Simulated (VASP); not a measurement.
# I (R-3m) in VASP: further runs

Runs on I. Level: LDA. Tasks: single point.

All numbers are computed with VASP 6.6.1; they aren't measurements. Logs are shortened: lines on timing, memory, paths and dates and some standing lists are left out, and cuts for length are marked.

## Step 1: The cell of the first run

The structure is trigonal, space group R-3m (No. 166). The conventional cell has a = 4.935 Å, b = 4.935 Å, c = 12.089 Å, α = 90.00°, β = 90.00°, γ = 120.00°. Within 3.3 Å of I (site symmetry 3m) lie 4 I at 2.48 to 3.24 Å.

## Step 2: Single point, LDA (shortest bond scaled by 0.82)

INCAR reads:

```
SYSTEM = I
PREC = Accurate
ENCUT = 520
EDIFF = 1E-7
ISMEAR = -1
SIGMA = 0.05
LREAL = .FALSE.
LASPH = .TRUE.
NELM = 80
ALGO = Normal
ISIF = 2
LWAVE = .FALSE.
LCHARG = .TRUE.
GGA = CA
LELF = .TRUE.
LVHAR = .TRUE.
NBANDS = 14
```

KPOINTS reads:

```
Automatic mesh
0
G
  8 8 8
  0 0 0
```

POSCAR reads:

```
I
1.0
    0.0000000000      3.4897660234      3.4897660234
    3.4897660234      0.0000000000      3.4897660234
    3.4897660234      3.4897660234      0.0000000000
I
2
Direct
   -0.1925000000     -0.1025000000     -0.1025000000
    0.1925000000      0.1025000000      0.1025000000
```

Potentials or basis: VASP PAW LDA potentials, release 64 (I).

Launch:

```console
cat potpaw_LDA.64/I/POTCAR > POTCAR
mpirun -np 1 vasp_std > vasp.out
```

OUTCAR:

```text
SYSTEM = I
   PREC = Accurate
   ENCUT = 520
   EDIFF = 1E-7
   ISMEAR = -1
   LREAL = .FALSE.
   LASPH = .TRUE.
   NELM = 80
   ISIF = 2
   GGA = CA

 ion  position               nearest neighbor table
   1  0.807  0.898  0.898-   2 2.48   2 3.24   2 3.24   2 3.24
   2  0.193  0.102  0.102-   1 2.48   1 3.24   1 3.24   1 3.24

  LATTYP: Found a face centered cubic cell.
 ALAT       =     6.9795320468

  Lattice vectors:

 A1 = (   0.0000000000,   3.4897660234,   3.4897660234)
 A2 = (   3.4897660234,   0.0000000000,   3.4897660234)
 A3 = (   3.4897660234,   3.4897660234,   0.0000000000)

Analysis of symmetry for initial positions (statically):
=====================================================================
 Subroutine PRICEL returns:
 Original cell was already a primitive cell.

 Routine SETGRP: Setting up the symmetry group for a
 face centered cubic supercell.

 Subroutine GETGRP returns: Found 12 space group operations
 (whereof  4 operations were pure point group operations)
 out of a pool of 48 trial point group operations.

The static configuration has the point symmetry C_2h.
 The point group associated with its full space group is D_3d.

Analysis of symmetry for dynamics (positions and initial velocities):
=====================================================================
 Subroutine PRICEL returns:
 Original cell was already a primitive cell.

 Routine SETGRP: Setting up the symmetry group for a
 face centered cubic supercell.

 Subroutine GETGRP returns: Found 12 space group operations
 (whereof  4 operations were pure point group operations)
 out of a pool of 48 trial point group operations.

The dynamic configuration has the point symmetry C_2h.
 The point group associated with its full space group is D_3d.

 Subroutine INISYM returns: Found 12 space group operations
 (whereof  4 operations are pure point group operations),
 and found     1 'primitive' translations

----------------------------------------------------------------------------------------

                                     Primitive cell

  volume of cell :      85.0000

  direct lattice vectors                    reciprocal lattice vectors
     0.000000000  3.489766023  3.489766023    -0.143276081  0.143276081  0.143276081
     3.489766023  0.000000000  3.489766023     0.143276081 -0.143276081  0.143276081
     3.489766023  3.489766023  0.000000000     0.143276081  0.143276081 -0.143276081

  length of vectors
     4.935274440  4.935274440  4.935274440     0.248161452  0.248161452  0.248161452

  position of ions in fractional coordinates (direct lattice)
     0.807500000  0.897500000  0.897500000
     0.192500000  0.102500000  0.102500000
[... 84 lines left out ...]
   ISYM   =      2    0-nonsym 1-usesym 2-fastsym
   POTIM  = 0.5000    time-step for ionic-motion
   TEBEG  =    0.0;   TEEND  =   0.0 temperature during run
   PSTRESS=    0.0 pullay stress
   NELECT =      14.0000    total number of electrons
   NUPDOWN=      -1.0000    fix difference up-down
   EMIN   =  10.00;   EMAX   =-10.00  energy-range for DOS
   EFERMI =   0.00;   METHOD = LEGACY
   ISMEAR =    -1;   SIGMA  =   0.05  broadening in eV -4-tet -1-fermi 0-gaus
   EFERMI_NEDOS =   21; number of points for ismear=-14 and -15
   IALGO  =     38    algorithm
   IMIX   =      4    mixing-type and parameters
     AMIX     =   0.40;   BMIX     =  1.00
     AMIX_MAG =   1.60;   BMIX_MAG =  1.00
  volume/ion in A,a.u.               =      42.50       286.80
  Fermi-wavevector in a.u.,A,eV,Ry     =   0.897383  1.695808 10.956722  0.805296
  Thomas-Fermi vector in A             =   2.019960
   LORBIT       =      0    0 simple, 1 ext, 2 COOP (PROOUT), +10 PAW based schemes
   GGA     = CA    functional components
   LHFCALC =     F    Hartree Fock is set to
   AEXX    =    0.0000 exact exchange contribution
   IVDW    =     0    specifies the selected vdW correction
   LEPSILON=     F    determine dielectric tensor
   LRPA    =     F    only Hartree local field effects (RPA)
 non-spin polarized calculation
  energy-cutoff  :      520.00
  volume of cell :       85.00
 maximum number of plane-waves:      2305
 NGX is ok and might be reduce to    40

 number of electron      14.0000000 magnetization

 Free energy of the ion-electron system (eV)
  ---------------------------------------------------
  ext. energy  EPLUGINS =         0.00000000
  ---------------------------------------------------
  free energy    TOTEN  =        -2.36770129 eV

  energy without entropy =       -2.36217017  energy(sigma->0) =       -2.36493573

 E-fermi :   4.0279     XC(G=0):  -8.1056

 val. band max:        3.9950226737   @ k =   0.0000   0.0000   0.0000
 cond. band min:       4.0338312442   @ k =  -0.1250   0.1250   0.0000
 fundamental gap:      0.0388085705
 Fermi energy:         4.0278555629

 k-point     1 :       0.0000    0.0000    0.0000
  band No.  band energies     occupation
      1     -11.9992      2.00000
      2      -7.1065      2.00000
      3      -2.5326      2.00000
      4       0.8514      2.00000
      5       0.8514      2.00000
      6       0.8677      2.00000
      7       0.8677      2.00000
      8       3.9950      1.31702
      9       6.8405      0.00000
     10       9.8306      0.00000
     11       9.8306      0.00000
     12      10.4659      0.00000
     13      10.4659      0.00000
     14      12.3664      0.00000
[... 377 lines left out ...]
      1     -11.7430      2.00000
      2      -7.7205      2.00000
      3      -2.5745      2.00000
      4      -0.5280      2.00000
      5       0.1893      2.00000
      6       1.5490      2.00000
      7       2.3983      2.00000
      8       4.6949      0.00000
      9       8.1809      0.00000
     10       9.3230      0.00000
     11       9.8469      0.00000
     12      11.0284      0.00000
     13      12.1972      0.00000
     14      12.6532      0.00000

 [... further k-points ...]
[... 5 lines left out ...]
  --------------------------------------------------------------------------------------
  -------------------------------------------------------------------------------------
  Total        6.3444075      6.3444075      6.3444075     -3.5372958      3.5372958     -3.5372958
  in kB      119.5866576    119.5866576    119.5866576    -66.6750024     66.6750024    -66.6750024
  external PRESSURE =     119.5866576 kB  Pullay stress =       0.0000000 kB

 VOLUME and BASIS-vectors are now :
 -----------------------------------------------------------------------------
  energy-cutoff  :      520.00
  volume of cell :       85.00
      direct lattice vectors                 reciprocal lattice vectors
     0.000000000  3.489766023  3.489766023    -0.143276081  0.143276081  0.143276081
     3.489766023  0.000000000  3.489766023     0.143276081 -0.143276081  0.143276081
     3.489766023  3.489766023  0.000000000     0.143276081  0.143276081 -0.143276081

 POSITION                                       TOTAL-FORCE (eV/Angst)
 -----------------------------------------------------------------------------------
      6.26413      5.95005      5.95005        -1.191005      1.191005      1.191005
      0.71540      1.02948      1.02948         1.191005     -1.191005     -1.191005
 -----------------------------------------------------------------------------------
    total drift:                               -0.000000     -0.000000     -0.000000

  FREE ENERGIE OF THE ION-ELECTRON SYSTEM (eV)
  ---------------------------------------------------
  free  energy   TOTEN  =        -2.3677012869 eV

  energy  without entropy=       -2.3621701745  energy(sigma->0) =       -2.36493573
```

It took 56 s on 1 thread of Intel Xeon Platinum 8259CL at 2.50GHz (Skylake/Cascade Lake), shared host; peak memory 0.22 GiB.

What came out:

```yaml
Free_energy: -2.3677 eV
Pressure: 12.0 GPa
Largest_force: 2.063 eV/Å
Band_gap_on_the_k_mesh: zero (bands 7 and 8 overlap by 0.34 eV)
```

Forces on the atoms (eV/Å):
```
I   -1.191  1.191  1.191
I    1.191 -1.191 -1.191
```

Levels at points of the mesh, in eV from the Fermi level:
| k point | band 5 | band 6 | band 7 | band 8 | band 9 | band 10 |
| --- | --- | --- | --- | --- | --- | --- |
| (0.00, 0.00, 0.00) | -3.18 | -3.16 | -3.16 | -0.03 | 2.81 | 5.80 |
| (0.50, 0.00, 0.00) | -4.81 | -0.70 | -0.70 | 1.26 | 2.95 | 5.31 |
| (0.00, 0.50, 0.00) | -3.71 | -2.87 | -0.29 | 0.66 | 4.68 | 5.10 |
| (0.50, 0.50, 0.00) | -3.92 | -2.42 | 0.20 | 1.36 | 3.43 | 5.44 |

Caveat: the cell differs from its parent crystal (shortest bond scaled by 0.82); the cell stands under pressure; spin-orbit coupling is left out, which moves the levels of the heavy elements; forces of over 1 eV/Å act on the atoms, so gaps and moduli don't describe the material at rest.

## Step 3: Single point, LDA (shortest bond scaled by 0.58, partial waves polarizable)

INCAR reads:

```
ALGO     = Normal         # electronic algorithm
EDIFF    = 1E-6           # SCF threshold, eV
ENCUT    = 520            # plane-wave cutoff, eV
GGA      = CA             # functional
ISIF     = 2              # what is computed and relaxed
ISMEAR   = -1             # smearing method
LASPH    = True           # aspherical terms in the spheres
LCHARG   = False          # write CHGCAR
LREAL    = False          # projectors in reciprocal space
LWAVE    = False          # write WAVECAR
NBANDS   = 14             # bands
NELM     = 100            # most SCF steps
PREC     = Accurate       # precision mode
SIGMA    = 0.05           # smearing width, eV
```

KPOINTS reads:

```
k-points
0
Gamma
  8 8 8
```

POSCAR reads:

```
I
1.0
    0.0000000000      3.4897660234      3.4897660234
    3.4897660234      0.0000000000      3.4897660234
    3.4897660234      3.4897660234      0.0000000000
I
2
Direct
   -0.2825000000     -0.0725000000     -0.0725000000
    0.2825000000      0.0725000000      0.0725000000
```

Potentials or basis: VASP PAW LDA potentials, release 64 (I).

Launch:

```console
cat potpaw_LDA.64/I/POTCAR > POTCAR
mpirun -np 1 vasp_std > vasp.out
```

It took 1.8 min on 1 thread of Intel Xeon 6975P-C (Granite Rapids), shared host; peak memory 0.22 GiB.

It converged, with:

```yaml
Free_energy: 16.9212 eV
Pressure: 95.6 GPa
Largest_force: 84.230 eV/Å
Band_gap_on_the_k_mesh: 0.68 eV (least direct gap 1.29 eV)
```

Forces in eV/Å, atoms in the order of the input:
```
I   -48.630  48.630  48.630
I    48.630 -48.630 -48.630
```

Stress tensor (GPa, compression positive):
```
 95.62 -94.08 -94.08
-94.08  95.62  94.08
-94.08  94.08  95.62
```

Levels at points of the mesh, in eV from the valence-band top:
```
           k point  band 3  band 4  band 5  band 6  band 7  band 8  band 9  band 10  band 11  band 12
(0.00, 0.00, 0.00)   -7.57   -7.57   -7.20   -1.88   -1.88    1.53    3.25     4.06     4.06     6.00
(0.50, 0.00, 0.00)   -7.95   -7.95   -4.61   -0.46   -0.46    0.82    3.53     3.53     4.22     5.32
(0.00, 0.50, 0.00)   -8.26   -7.57   -6.54   -2.38   -0.58    2.74    2.93     3.83     5.73     6.23
(0.50, 0.50, 0.00)   -8.15   -7.94   -5.84   -1.98    0.00    1.62    3.55     5.01     6.00     6.13
```

Caveat: the cell differs from its parent crystal (shortest bond scaled by 0.58, partial waves polarizable); atoms lie so close that the PAW spheres overlap strongly, which falsifies energies and pressures; the cell stands under pressure; spin-orbit coupling is left out, which moves the levels of the heavy elements; forces of over 1 eV/Å act on the atoms, so gaps and moduli don't describe the material at rest. A k mesh can miss the band edges.

## Step 4: Single point, LDA (shortest bond scaled by 1.1)

INCAR reads:

```
SYSTEM = I
ALGO = Normal
EDIFF = 1E-6
ENCUT = 520
GGA = CA
ISIF = 2
ISMEAR = -1
LASPH = .True.
LCHARG = .True.
LELF = .True.
LREAL = .False.
LVHAR = .True.
LWAVE = .False.
NBANDS = 14
NELM = 100
PREC = Accurate
SIGMA = 0.05
```

KPOINTS reads:

```
k-points
0
Gamma
  8 8 8
  0 0 0
```

POSCAR reads:

```
I
1.0
    0.0000000000      3.4897660234      3.4897660234
    3.4897660234      0.0000000000      3.4897660234
    3.4897660234      3.4897660234      0.0000000000
I
2
Direct
   -0.0875000000     -0.1375000000     -0.1375000000
    0.0875000000      0.1375000000      0.1375000000
```

Launch:

```console
cat potpaw_LDA.64/I/POTCAR > POTCAR
mpirun -np 1 vasp_std > vasp.out
```

It took 65 s on 1 thread of AMD EPYC 7R13 (Zen 3), shared host; peak memory 0.19 GiB.

It converged, with:

```
Free energy            : -2.5026 eV
Pressure               : 6.8 GPa
Largest force          : 0.651 eV/Å
Band gap on the k mesh : zero (bands 7 and 8 overlap by 1.82 eV)
```

Forces on the atoms (eV/Å):
```
I   -0.376  0.376  0.376
I    0.376 -0.376 -0.376
```

Stress tensor (GPa, compression positive):
```
 6.80  1.19  1.19
 1.19  6.80 -1.19
 1.19 -1.19  6.80
```

Levels at points of the mesh, in eV from the Fermi level:
```tsv
k point	band 4	band 5	band 6	band 7	band 8	band 9	band 10	band 11
(0.00, 0.00, 0.00)	-4.55	-2.81	-2.28	-1.20	-1.20	3.44	6.11	6.11
(0.50, 0.00, 0.00)	-4.87	-4.60	-0.75	-0.75	0.11	5.38	6.51	6.68
(0.00, 0.50, 0.00)	-4.38	-3.75	-1.35	0.18	0.40	5.13	5.53	5.64
(0.50, 0.50, 0.00)	-4.79	-2.90	-2.26	0.62	1.08	4.63	5.15	7.46
```

Caveat: the cell differs from its parent crystal (shortest bond scaled by 1.1); the cell stands under pressure; spin-orbit coupling is left out, which moves the levels of the heavy elements.

## Step 5: Single point, LDA (shortest bond scaled by 0.76)

INCAR reads:

```
SYSTEM = I
PREC     = Accurate       ! precision mode
ENCUT    = 520            ! plane-wave cutoff, eV
EDIFF    = 1E-7           ! SCF threshold, eV
ISMEAR   = -1             ! smearing method
SIGMA    = 0.05           ! smearing width, eV
LREAL    = .False.        ! projectors in reciprocal space
LASPH    = .True.         ! aspherical terms in the spheres
NELM     = 100            ! most SCF steps
ALGO     = Normal         ! electronic algorithm
ISIF     = 2              ! what is computed and relaxed
LWAVE    = .False.        ! write WAVECAR
LCHARG   = .True.         ! write CHGCAR
GGA      = CA             ! functional
LELF     = .True.         ! ELF
LVHAR    = .True.       
NBANDS   = 14             ! bands
```

KPOINTS reads:

```
regular mesh
0
Gamma
  8 8 8
  0 0 0
```

POSCAR reads:

```
I
1.0
    0.0000000000      3.4897660234      3.4897660234
    3.4897660234      0.0000000000      3.4897660234
    3.4897660234      3.4897660234      0.0000000000
I
2
Direct
   -0.2150000000     -0.0950000000     -0.0950000000
    0.2150000000      0.0950000000      0.0950000000
```

Launch:

```console
cat potpaw_LDA.64/I/POTCAR > POTCAR
mpirun -np 1 vasp_std > vasp.out
```

Wall time 46 s (1 thread of Intel Xeon 8481C, shared host); peak memory 0.22 GiB.

Results (log left out):

| Property | Result |
| --- | --- |
| Free energy | -1.5310 eV |
| Pressure | 18.6 GPa |
| Largest force | 7.891 eV/Å |
| Band gap on the k mesh | 0.29 eV (least direct gap 1.57 eV) |

Forces in eV/Å, atoms in the order of the input:
```
I   -4.556  4.556  4.556
I    4.556 -4.556 -4.556
```

Stress tensor (GPa, compression positive):
```
 18.61 -14.48 -14.48
-14.48  18.61  14.48
-14.48  14.48  18.61
```

Levels at points of the mesh, in eV from the valence-band top:
| k point | band 3 | band 4 | band 5 | band 6 | band 7 | band 8 | band 9 | band 10 | band 11 | band 12 |
| --- | --- | --- | --- | --- | --- | --- | --- | --- | --- | --- |
| (0.00, 0.00, 0.00) | -7.19 | -4.05 | -4.05 | -2.95 | -2.95 | 0.68 | 2.44 | 5.73 | 5.73 | 5.88 |
| (0.50, 0.00, 0.00) | -5.28 | -5.28 | -4.98 | -0.76 | -0.76 | 1.93 | 2.17 | 4.89 | 4.89 | 5.25 |
| (0.00, 0.50, 0.00) | -6.82 | -5.67 | -3.88 | -3.47 | -0.52 | 1.31 | 4.20 | 4.62 | 5.83 | 7.21 |
| (0.50, 0.50, 0.00) | -6.33 | -5.70 | -4.72 | -2.43 | 0.00 | 1.89 | 2.87 | 5.59 | 6.02 | 7.10 |

Caveat: the cell differs from its parent crystal (shortest bond scaled by 0.76); the cell stands under pressure; spin-orbit coupling is left out, which moves the levels of the heavy elements; forces of over 1 eV/Å act on the atoms, so gaps and moduli don't describe the material at rest. A k mesh can miss the band edges.

## Step 6: Single point, LDA (shortest bond scaled by 0.58)

INCAR reads:

```
SYSTEM = I
ALGO = Normal ; EDIFF = 1E-7
ENCUT = 520 ; GGA = CA
ISIF = 2 ; ISMEAR = -1
LASPH = .True. ; LCHARG = .True.
LELF = .True. ; LREAL = .False.
LVHAR = .True. ; LWAVE = .False.
NBANDS = 14 ; NELM = 100
PREC = Accurate ; SIGMA = 0.05
```

KPOINTS reads:

```
k-points
0
Gamma
  8 8 8
  0 0 0
```

POSCAR reads:

```
I
1.0
    0.0000000000      3.4897660234      3.4897660234
    3.4897660234      0.0000000000      3.4897660234
    3.4897660234      3.4897660234      0.0000000000
I
2
Direct
   -0.2825000000     -0.0725000000     -0.0725000000
    0.2825000000      0.0725000000      0.0725000000
```

Potentials or basis: VASP PAW LDA potentials, release 64 (I).

Launch:

```console
cat potpaw_LDA.64/I/POTCAR > POTCAR
mpirun -np 1 vasp_std > vasp.out
```

Run time: 78 s. Hardware: 1 thread of Intel Xeon 8481C, shared host; peak memory 0.23 GiB.

It converged, with:

| Quantity | Value |
| --- | --- |
| Free energy | 16.9212 eV |
| Pressure | 95.6 GPa |
| Largest force | 84.230 eV/Å |
| Band gap on the k mesh | 0.68 eV (least direct gap 1.29 eV) |

Forces in eV/Å, atoms in the order of the input:
```
I   -48.630  48.630  48.630
I    48.630 -48.630 -48.630
```

Stress tensor (GPa, compression positive):
```
 95.62 -94.08 -94.08
-94.08  95.62  94.08
-94.08  94.08  95.62
```

Levels at points of the mesh, in eV from the valence-band top:
```tsv
k point	band 4	band 5	band 6	band 7	band 8	band 9	band 10	band 11
(0.00, 0.00, 0.00)	-7.57	-7.20	-1.88	-1.88	1.53	3.25	4.06	4.06
(0.50, 0.00, 0.00)	-7.95	-4.61	-0.46	-0.46	0.82	3.53	3.53	4.22
(0.00, 0.50, 0.00)	-7.57	-6.54	-2.38	-0.58	2.74	2.93	3.83	5.73
(0.50, 0.50, 0.00)	-7.94	-5.84	-1.98	0.00	1.62	3.55	5.01	6.00
```

Caveat: the cell differs from its parent crystal (shortest bond scaled by 0.58); atoms lie so close that the PAW spheres overlap strongly, which falsifies energies and pressures; the cell stands under pressure; spin-orbit coupling is left out, which moves the levels of the heavy elements; forces of over 1 eV/Å act on the atoms, so gaps and moduli don't describe the material at rest.

## Step 7: Overview

| cell | gap on the mesh (eV) | pressure (GPa) | largest force (eV/Å) |
| --- | --- | --- | --- |
| as given, shortest bond scaled by 0.82 | none | 12.0 | 2.06 |
| as given, shortest bond scaled by 0.58 | 0.68 | 95.6 | 84.23 |
| as given, shortest bond scaled by 1.1 | none | 6.8 | 0.65 |
| as given, shortest bond scaled by 0.76 | 0.29 | 18.6 | 7.89 |

Alike in all rows: task single point; level LDA; potentials or basis VASP PAW LDA potentials, release 64 (I); no spin polarisation; k mesh 8 × 8 × 8; cutoff (eV) 520; smearing fermi-dirac 0.05 eV.

Caveats: the cell stands under pressure; spin-orbit coupling is left out, which moves the levels of the heavy elements; forces of over 1 eV/Å act on the atoms, so gaps and moduli don't describe the material at rest (at least some runs); atoms lie so close that the PAW spheres overlap strongly, which falsifies energies and pressures (at least some runs).

Total energies depend on the potentials used, so only differences within one code and one set of settings carry meaning.

The gap in the log of VASP goes by the Fermi energy; the results here count the filled bands.